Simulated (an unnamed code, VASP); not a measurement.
**CdSe in VASP and in the unnamed code**

INCAR

```
PREC = Accurate
ENCUT = 520
EDIFF = 1E-7
ISMEAR = 0
SIGMA = 0.05
LREAL = F
LASPH = T
NELM = 80
ALGO = Normal
ISIF = 2
LWAVE = F
LCHARG = T
GGA = PS
LELF = T
LVHAR = T
NBANDS = 16
```

Contents of KPOINTS:

```
Automatic mesh
0
Gamma
  10 10 10
```

Contents of POSCAR:

```
CdSe
1.0
   -0.1114639971      2.5851131655      3.0413096065
    3.0413096065     -0.1114639971      3.0413096065
    2.9298456094      2.4736491684      0.0000000000
Cd Se
1 1
Direct
    0.0000000000      0.0000000000      0.0000000000
    0.7500000000      0.7500000000      0.7500000000
```

Input for the unnamed code:

```yaml
crystal:
  lattice:
    - [-0.1114639971, 2.5851131655, 3.0413096065]
    - [3.0413096065, -0.1114639971, 3.0413096065]
    - [2.9298456094, 2.4736491684, 0.0]
  atoms:
    - { symbol: Cd, position: [0.0, 0.0, 0.0] }
    - { symbol: Se, position: [0.75, 0.75, 0.75] }
basis:
  ecutwfc: 420
kpoints:
  mp_grid: { grid: [10, 10, 10] }
hamiltonian:
  xc: pbesol
scf:
  occupations: { method: gaussian, width: 0.05 }
output:
  forces: true
  stress: true
  eigenvalues: true
  write_density: true
  write_potential: true
  elf: true
  volumetric_format: npy
```

Change from the starting cell: engineering shear strain xz -0.0733, normal strain along z -0.1500.

Alike in both runs: task single point; functional PBEsol; k mesh 10 × 10 × 10; occupations gaussian, width 0.05 eV; no spin polarisation.

|  | VASP | unnamed code |
| --- | --- | --- |
| version | VASP 6.6.1 | unnamed code |
| potentials or method | VASP PAW PBE potentials, release 64 (Cd, Se) | scalar-relativistic, plane waves, PAW |
| plane-wave cutoff (eV) | 520 | 420 |
| valence electrons in the cell | 18 | 36 |

|  | VASP | unnamed code | unnamed code less VASP |
| --- | --- | --- | --- |
| gap on the k mesh at the Fermi level (eV) | 0.41 | 0.40 | -0.010 |
| least direct gap on the mesh (eV) | 0.41 | 0.40 | -0.010 |
| pressure (GPa) | 12.6 | 11.9 | -0.69 |
| traceless stress, the component that is largest in VASP (GPa) | 6.29 | 6.14 | -0.151 |
| rms of the force components (eV/Å) | 0.618 | 0.598 | -0.0208 |

VASP's potentials were made for PBE, not for PBEsol. Atom by atom the forces differ by 0.021 eV/Å (rms over components). VASP's potentials hold 18 valence electrons a cell and the unnamed code's 36, so a difference there can come from the potentials and not from the codes.

Cost of the runs:

|  | VASP | unnamed code |
| --- | --- | --- |
| wall time | not given | 28 s |
| run on | 1 core | 1 thread |
| processor | AMD EPYC 9R45 (Zen 5) | Arm Neoverse V2 |
| launch command | `mpirun -np 1 vasp_std > vasp.out` | `dft run input.yaml --threads 1 --pin off --max-ram 2048MiB --backend cpu --events-out ev --progress --plain --runs-dir out` |

Each run was timed once on a host shared with other jobs, which can slow it. A time includes anything else that the run computed. The unnamed code was a development build.
